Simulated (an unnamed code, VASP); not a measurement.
Two plane-wave programs on Ta2N

```
Ta N
1.0
     2.95330    0.00000    0.00000
    -1.47665    2.55763    0.00000
     0.00000    0.00000    4.87088
Ta N
2 1
Direct
  0.66667 0.33333 0.74669
  0.33333 0.66667 0.25331
  0.00000 0.00000 0.00000
```

Alike in both runs: task single point; functional LDA; k mesh 18 × 18 × 10; occupations gaussian, width 0.15 eV; no spin polarisation.

|  | VASP | unnamed code |
| --- | --- | --- |
| version | VASP 6.6.1 | unnamed code |
| potentials or method | VASP PAW LDA potentials, release 64 (Ta_sv_GW, N) | scalar-relativistic, plane waves, PAW |
| plane-wave cutoff (eV) | 700 | 520 |
| valence electrons in the cell | 31 | 31 |

|  | VASP | unnamed code | unnamed code less VASP |
| --- | --- | --- | --- |
| gap on the k mesh at the Fermi level (eV) | none | none | - |
| pressure (GPa) | 21.1 | 19.9 | -1.18 |
| traceless stress, the component that is largest in VASP (GPa) | -8.76 | -8.61 | +0.150 |
| rms of the force components (eV/Å) | 0.457 | 0.431 | -0.0261 |

The unnamed code warns that its potentials were made for another functional, while VASP's fit it. LDA's correlation is that of Perdew and Zunger in VASP and of Perdew and Wang (1992) in the unnamed code. Atom by atom the forces differ by 0.026 eV/Å (rms over components). A gap of «none» marks a metal or a gap that the smearing closes.

Spin-orbit coupling is off throughout.

How long it took:

- unnamed code: 14 s of wall time on 2 threads of an Arm Neoverse N1, started by `dft run input.yaml --threads 2 --pin off --max-ram 4096MiB --backend cpu --events-out ev --progress --plain --runs-dir out`.

Each run was timed once on a shared host, so it is rough. A run may also have computed things that aren't shown. The unnamed code was a development build. These times show the scale of the cost.
